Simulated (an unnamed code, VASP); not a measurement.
# Gd in VASP and in the unnamed code

INCAR

```
SYSTEM = Gd
  PREC = Accurate
  ENCUT = 600
  EDIFF = 1E-6
  ISMEAR = -1
  SIGMA = 0.08
  LREAL = .FALSE.
  LASPH = .TRUE.
  NELM = 200
  ALGO = Normal
  ISIF = 2
  LWAVE = .FALSE.
  LCHARG = .FALSE.
  MAGMOM = 0 0 7
  LORBIT = 11
  LSORBIT = .TRUE.
  GGA_COMPAT = .FALSE.
  LORBMOM = .TRUE.
  LMAXMIX = 6
  GGA = PE
  NBANDS = 29
```

File KPOINTS:

```
Automatic mesh
0
G
  11 11 11
  0 0 0
```

POSCAR

```
Gd
1.0
   -2.0250000000      2.0250000000      2.0250000000
    2.0250000000     -2.0250000000      2.0250000000
    2.0250000000      2.0250000000     -2.0250000000
Gd
1
Direct
    0.0000000000      0.0000000000      0.0000000000
```

Input for the unnamed code:

```yaml
crystal:
  lattice:
    - [-2.025, 2.025, 2.025]
    - [2.025, -2.025, 2.025]
    - [2.025, 2.025, -2.025]
  atoms:
    - { symbol: Gd, position: [0.0, 0.0, 0.0], spin: 7.0 }
magnetization:
  noncollinear: true
  spin_orbit: true
kpoints:
  mp_grid: { grid: [11, 11, 11] }
  band_path:
    path:
      - [0.0, 0.0, 0.0]
      - [0.5, -0.5, 0.5]
      - [0.0, 0.0, 0.5]
      - [0.0, 0.0, 0.0]
      - [0.25, 0.25, 0.25]
      - [0.5, -0.5, 0.5]
      - [0.25, 0.25, 0.25]
      - [0.0, 0.0, 0.5]
    npoints: 5
scf:
  occupations: { method: fermi_dirac, width: 0.08 }
hamiltonian:
  xc: pbe
  pseudopotentials: { kind: all_electron, lapw: { basis_error: 0.001 } }
output:
  forces: true
  stress: true
  eigenvalues: true
```

Alike in both runs: task single point; functional PBE; k mesh 11 × 11 × 11; occupations fermi-dirac, width 0.08 eV; non-collinear spin, spin-orbit coupling.

|  | VASP | unnamed code |
| --- | --- | --- |
| version | VASP 6.6.1 | unnamed code |
| potentials or method | VASP PAW PBE potentials, release 64 (Gd), cutoff 600 eV | all-electron LAPW |

```csv
,VASP,unnamed code,unnamed code less VASP
pressure (GPa),0.7,0.2,-0.53
"traceless stress, the component that is largest in VASP (GPa)",0.05,-0.02,-0.069
net moment per atom (μB),7.55,7.56,+0.005
```

The unnamed code ran all-electron here, and VASP with PAW potentials. The unnamed code's warnings: stability check not made.
